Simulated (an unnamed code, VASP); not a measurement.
**Two plane-wave programs on Te3As2**

```
CELL_PARAMETERS angstrom
6.61760 0.00000 0.00000
-3.30880 5.73101 0.00000
0.00000 0.00000 4.49430
ATOMIC_POSITIONS crystal
Te 0.50000 0.00000 0.00000
Te 0.00000 0.50000 0.00000
Te 0.50000 0.50000 0.00000
As 0.33333 0.66667 0.00000
As 0.66667 0.33333 0.00000
```

Alike in both runs: task single point; functional PBE; k mesh 3 × 3 × 4; occupations gaussian, width 0.1 eV; no spin polarisation.

```csv
,VASP,unnamed code
version,VASP 6.6.1,unnamed code
potentials or method,"VASP PAW PBE potentials, release 64 (Te, As)","scalar-relativistic, plane waves, PAW"
plane-wave cutoff (eV),500,420
valence electrons in the cell,28,78
```

The unnamed code gave:

```
gap on the k mesh at the Fermi level (eV)                     : 0.28
least direct gap on the mesh (eV)                             : 0.28
pressure (GPa)                                                : 92.6
traceless stress, the component that is largest in VASP (GPa) : -93.37
```

**Question.** What did VASP give for the same quantities?

**Answer.** gap on the k mesh at the Fermi level (eV): 0.25; least direct gap on the mesh (eV): 0.25; pressure (GPa): 93.3; traceless stress, the component that is largest in VASP (GPa): -94.07.

Both programs put the cell under a high pressure, so it lies far from rest at this level. The functional is the same, so the differences come from potentials, cutoffs and numerics. VASP's potentials hold 28 valence electrons a cell and the unnamed code's 78, so a difference there can come from the potentials and not from the codes.

Neither program's run includes spin-orbit coupling.

Time and hardware:

|  | VASP | unnamed code |
| --- | --- | --- |
| wall time | not given | 12 s |
| run on | 1 core | 1 thread |
| processor | Intel Xeon 8481C | Intel Xeon at 2.5 GHz (Skylake/Cascade Lake) |
| launch command | `mpirun -np 1 vasp_std > vasp.out` | `dft run input.yaml --threads 1 --pin off --max-ram 2560MiB --backend cpu --events-out ev --progress --plain --runs-dir out` |

Each run was timed once on a host shared with other jobs, which can slow it. A time includes anything else that the run computed. The unnamed code was a development build.
